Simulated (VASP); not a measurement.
# Ga3Sb (I4/mmm) in VASP: a series of runs, part 2 of 2

VASP 6.6.1. Earlier steps stand in the parts before.

### 3 Single point, PBE+D3(BJ) (20.04 Å³/atom)

File INCAR:

```
PREC = Accurate
ENCUT = 520
EDIFF = 1E-6
ISMEAR = 0
SIGMA = 0.15
LREAL = False
LASPH = True
NELM = 60
ALGO = Fast
ISIF = 2
LWAVE = False
LCHARG = False
GGA = PE
IVDW = 12
NBANDS = 30
```

File KPOINTS:

```
regular mesh
0
Gamma
  14 14 14
```

File POSCAR:

```
Ga3Sb
1.0
   -2.3551952460      2.3551952460      3.6133405464
    2.3551952460     -2.3551952460      3.6133405464
    2.3551952460      2.3551952460     -3.6133405464
Ga Sb
3 1
Direct
    0.7500000000      0.2500000000      0.5000000000
    0.2500000000      0.7500000000      0.5000000000
    0.5000000000      0.5000000000      0.0000000000
    0.0000000000      0.0000000000      0.0000000000
```

Potentials or basis: VASP PAW PBE potentials, release 64 (Ga_d, Sb).

Command:

```console
$ cat potpaw_PBE.64/Ga_d/POTCAR potpaw_PBE.64/Sb/POTCAR > POTCAR
$ mpirun -np 1 vasp_std > vasp.out
```

OUTCAR:

```text
PREC = Accurate
   ENCUT = 520
   EDIFF = 1E-6
   ISMEAR = 0
   LREAL = False
   LASPH = True
   NELM = 60
   ISIF = 2
   GGA = PE
   IVDW = 12
 IVDW          = 12

 ion  position               nearest neighbor table
   1  0.750  0.250  0.500-   4 2.97   4 2.97   4 2.97   4 2.97
   2  0.250  0.750  0.500-   4 2.97   4 2.97   4 2.97   4 2.97
   3  0.500  0.500  0.000-   4 3.33   4 3.33   4 3.33   4 3.33
   4  0.000  0.000  0.000-   1 2.97   2 2.97   1 2.97   2 2.97   1 2.97   2 2.97   1 2.97   2 2.97
                             3 3.33   3 3.33   3 3.33   3 3.33

  LATTYP: Found a body centered tetragonal cell.
 ALAT       =     4.7103904920
 C/A-ratio  =     1.5342000000

  Lattice vectors:

 A1 = (  -2.3551952460,   2.3551952460,   3.6133405464)
 A2 = (   2.3551952460,  -2.3551952460,   3.6133405464)
 A3 = (   2.3551952460,   2.3551952460,  -3.6133405464)

Analysis of symmetry for initial positions (statically):
=====================================================================
 Subroutine PRICEL returns:
 Original cell was already a primitive cell.

 Routine SETGRP: Setting up the symmetry group for a
 body centered tetragonal supercell.

 Subroutine GETGRP returns: Found 16 space group operations
 (whereof 16 operations were pure point group operations)
 out of a pool of 16 trial point group operations.

The static configuration has the point symmetry D_4h.

Analysis of symmetry for dynamics (positions and initial velocities):
=====================================================================
 Subroutine PRICEL returns:
 Original cell was already a primitive cell.

 Routine SETGRP: Setting up the symmetry group for a
 body centered tetragonal supercell.

 Subroutine GETGRP returns: Found 16 space group operations
 (whereof 16 operations were pure point group operations)
 out of a pool of 16 trial point group operations.

The dynamic configuration has the point symmetry D_4h.
[... 122 lines left out ...]
     AMIX     =   0.40;   BMIX     =  1.00
     AMIX_MAG =   1.60;   BMIX_MAG =  1.00
  volume/ion in A,a.u.               =      20.04       135.26
  Fermi-wavevector in a.u.,A,eV,Ry     =   1.340350  2.532894 24.443377  1.796538
  Thomas-Fermi vector in A             =   2.468670
   LORBIT       =      0    0 simple, 1 ext, 2 COOP (PROOUT), +10 PAW based schemes
   GGA     = PE    functional components
   LHFCALC =     F    Hartree Fock is set to
   AEXX    =    0.0000 exact exchange contribution
   IVDW    =    12    specifies the selected vdW correction
   LEPSILON=     F    determine dielectric tensor
   LRPA    =     F    only Hartree local field effects (RPA)
 non-spin polarized calculation
 RMM-DIIS sequential band-by-band and
 Gauss-broadening in eV      SIGMA  =   0.15
  energy-cutoff  :      520.00
  volume of cell :       80.17
 maximum number of plane-waves:      2181
 NGX is ok and might be reduce to    40

 number of electron      43.9999980 magnetization

 Free energy of the ion-electron system (eV)
  ---------------------------------------------------
  ext. energy  EPLUGINS =         0.00000000
  ---------------------------------------------------
  free energy    TOTEN  =       -12.42617774 eV

  energy without entropy =      -12.40540848  energy(sigma->0) =      -12.41579311

 E-fermi :   7.0164     XC(G=0): -10.9559

 val. band max:        7.0116658558   @ k =  -0.0714  -0.3571   0.0714
 cond. band min:       7.0181493742   @ k =  -0.1429  -0.1429   0.0714
 fundamental gap:      0.0064835184
 Fermi energy:         7.0163874475

 k-point     1 :       0.0000    0.0000    0.0000
  band No.  band energies     occupation
      1      -8.0078      2.00000
      2      -7.9943      2.00000
      3      -7.9574      2.00000
      4      -7.9574      2.00000
      5      -7.9565      2.00000
      6      -7.9438      2.00000
[... 781 lines left out ...]
     29      13.1292      0.00000
     30      14.6495      0.00000

 [... further k-points ...]

------------------------ aborting loop because EDIFF is reached ----------------------------------------

 Edisp (eV)   -1.48798

 E8    (eV) :    -0.6907

  FORCE on cell =-STRESS in cart. coord.  units (eV):
  Direction    XX          YY          ZZ          XY          YZ          ZX
  --------------------------------------------------------------------------------------
  -------------------------------------------------------------------------------------
  Total       0.94598     0.94598     1.16206     0.00000     0.00000     0.00000
  in kB      18.90473    18.90473    23.22285     0.00000     0.00000     0.00000
  external pressure =       20.34 kB  Pullay stress =        0.00 kB

 VOLUME and BASIS-vectors are now :
 -----------------------------------------------------------------------------
  energy-cutoff  :      520.00
  volume of cell :       80.17
      direct lattice vectors                 reciprocal lattice vectors
    -2.355195246  2.355195246  3.613340546     0.000000000  0.212296624  0.138376108
     2.355195246 -2.355195246  3.613340546     0.212296624  0.000000000  0.138376108
     2.355195246  2.355195246 -3.613340546     0.212296624  0.212296624  0.000000000

 POSITION                                       TOTAL-FORCE (eV/Angst)
 -----------------------------------------------------------------------------------
      0.00000      2.35520      1.80667         0.000000      0.000000      0.000000
      2.35520      0.00000      1.80667        -0.000000      0.000000     -0.000000
      0.00000      0.00000      3.61334        -0.000000     -0.000000     -0.000000
      0.00000      0.00000      0.00000        -0.000000     -0.000000     -0.000000
 -----------------------------------------------------------------------------------
    total drift:                               -0.000000     -0.000000      0.000000

  FREE ENERGIE OF THE ION-ELECTRON SYSTEM (eV)
  ---------------------------------------------------
  free  energy   TOTEN  =       -13.9141554975 eV

  energy  without entropy=      -13.8933862359  energy(sigma->0) =      -13.90377087
```

stdout:

```text
POSCAR found type information on POSCAR GaSb
 POSCAR found :  2 types and       4 ions
 scaLAPACK will be used
 LDA part: xc-table for (Slater+PW92), standard interpolation
 POSCAR, INCAR and KPOINTS ok, starting setup
 FFT: planning ... GRIDC
 FFT: planning ... GRID_SOFT
 FFT: planning ... GRID
 WAVECAR not read
 entering main loop
WARNING in EDDRMM: call to ZHEGV failed, returncode =   8  4     27
```

Wall time 5.9 min (1 thread of AMD EPYC 9R45 (Zen 5), shared host); peak memory 0.58 GiB.

What came out:

| Property | Result |
| --- | --- |
| Free energy | -13.9142 eV |
| Pressure | 2.0 GPa |
| Band gap on the k mesh | zero (bands 22 and 23 overlap by 4.71 eV) |
| Dispersion energy per atom | -0.372 eV |

Caveat: spin-orbit coupling is left out, which moves the levels of the heavy elements.
